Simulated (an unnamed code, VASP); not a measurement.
One calculation of P5C, two programs

```xyz
6
Lattice="4.5426 0.0000 0.0000 -2.2713 3.9340 0.0000 0.0000 0.0000 4.6747" Properties=species:S:1:pos:R:3 pbc="T T T"
P    -1.6275    2.8189    0.0000
P     3.2550    0.0000    0.0000
P     0.6438    1.1151    0.0000
P     2.2713    1.3113    2.3373
P     0.0000    2.6227    2.3373
C     0.0000    0.0000    2.3373
```

Change from the starting cell: species swapped into the LiMg5 type (P-62m, No. 189).

Alike in both runs: functional PBE; k mesh 6 × 6 × 4; occupations gaussian, width 0.1 eV; no spin polarisation.

The unnamed code relaxed the structure, and its values are those at the end. VASP's run is a single point on that final structure, the one shown.

|  | VASP | unnamed code |
| --- | --- | --- |
| version | VASP 6.6.1 | unnamed code |
| potentials or method | VASP PAW PBE potentials, release 64 (P, C) | scalar-relativistic, plane waves, PAW |
| plane-wave cutoff (eV) | 520 | 420 |
| valence electrons in the cell | 29 | 29 |

|  | VASP | unnamed code | unnamed code less VASP |
| --- | --- | --- | --- |
| gap on the k mesh at the Fermi level (eV) | none | none | - |
| pressure (GPa) | -0.1 | 0.1 | +0.21 |
| rms of the force components (eV/Å) | 0.036 | 0.009 | -0.0271 |

A gap of «none» marks a metal or a gap that the smearing closes. The functional is the same, so the differences come from potentials, cutoffs and numerics.

Cost of the runs:

|  | unnamed code | VASP |
| --- | --- | --- |
| wall time | 61 s | not given |
| run on | 1 thread | 1 core |
| processor | Arm Neoverse V1 | Intel Xeon 8259CL |
| launch command | `dft run input.yaml --threads 1 --pin off --max-ram 2560MiB --backend cpu --events-out ev --progress --plain --runs-dir out` | `mpirun -np 1 vasp_std > vasp.out` |

Each time is that of a single run on a shared host, so it is rough. The unnamed code's time covers its whole relaxation, of 9 steps. The unnamed code was a development build.
